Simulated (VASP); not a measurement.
Runs of VASP 6.6.1 on Ge. The structure is that of space group P6/mmm (No. 191), or close to it. The cells are those of the table. This isn't the form of Ge at room conditions, which is diamond.

```csv
cell,k mesh,gap on the mesh (eV),pressure (GPa)
"a = 4.909, b = 4.909, c = 2.786 Å, angles 90.0, 90.0, 120.0°, 3 atoms",10 × 10 × 15,none,(a)
"a = 4.909, b = 4.909, c = 2.786 Å, angles 90.0, 90.0, 120.0°, 3 atoms",8 × 8 × 11,none,(b)
"a = 4.842, b = 4.842, c = 2.749 Å, angles 90.0, 90.0, 120.0°, 3 atoms",10 × 10 × 15,none,3.1
"a = 4.704, b = 4.704, c = 2.670 Å, angles 90.0, 90.0, 120.0°, 3 atoms",10 × 10 × 15,none,11.1
"a = 4.774, b = 4.774, c = 2.710 Å, angles 90.0, 90.0, 120.0°, 3 atoms",10 × 10 × 15,none,6.6
```

Alike in all rows: task single point; level PBE; potentials or basis VASP PAW PBE potentials, release 64 (Ge_d); no spin polarisation; cutoff (eV) 520; smearing fermi-dirac 0.1 eV.

Problem. Estimate the missing entries.

Solution. (a) 0.2; (b) 0.0.

Caveats: the cell stands under pressure (at least some runs).

A k mesh can miss the band edges, and the runs leave out spin-orbit coupling on Ge.

A gap of «none» marks levels without a gap at the run's occupations.

Cost: 5 timed runs behind this (PBE single point; inputs of 3 atoms) needed 32 to 95 s of wall time each (median 55 s), on one MPI rank of Intel Xeon 8481C. Launch command: `mpirun -np 1 vasp_std > vasp.out`. The hosts were shared with other jobs, which can slow a run.
